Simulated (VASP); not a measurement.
Wanted: the native input for a VASP 6.6.1 run.

- Task: single point
- Functional: PBEsol
- Potentials or basis: VASP PAW PBE potentials, release 64 (Hf_pv)
- Cutoff: 500 eV
- k mesh: 10 × 10 × 10
- Occupations: gaussian, width 0.05 eV
- Spin: no spin polarisation
- Dipole correction: no
- Further INCAR settings: ALGO = Normal; EDIFF = 1e-06; NBANDS = 11

The structure of Hf lies in POSCAR:

```
Hf
1.0
    1.6995163697      1.6995163697      1.6995163697
   -1.6995163697      1.6995163697      1.6995163697
   -1.6995163697     -1.6995163697      1.6995163697
Hf
1
Direct
    0.0000000000      0.0000000000      0.0000000000
```

This isn't the form of Hf at room conditions, which is hcp.

The input as run:

INCAR

```
SYSTEM = Hf
ALGO = Normal
EDIFF = 1E-6
ENCUT = 500
GGA = PS
GGA_COMPAT = .False.
ISIF = 2
ISMEAR = 0
LASPH = .True.
LCHARG = .False.
LREAL = .False.
LWAVE = .False.
NBANDS = 11
NELM = 120
PREC = Accurate
SIGMA = 0.05
```

KPOINTS

```
k-points
0
Gamma
  10 10 10
  0 0 0
```

Potentials or basis: VASP PAW PBE potentials, release 64 (Hf_pv).

Launch:

```bash
$ cat potpaw_PBE.64/Hf_pv/POTCAR > POTCAR
$ mpirun -np 1 vasp_std > vasp.out
```

It gave:

- Pressure: 9.7 GPa
- Band gap on the k mesh: zero (bands 5 and 6 overlap by 2.47 eV)

Caveat: the cell stands under pressure; the PAW data sets were made with another functional, which shifts forces and pressure a little; spin-orbit coupling is left out, which moves the levels of the heavy elements.

Run time: 8.4 s on 1 thread of Intel(R) Xeon(R) Processor (Emerald Rapids), on a shared host, peak memory 0.14 GiB.
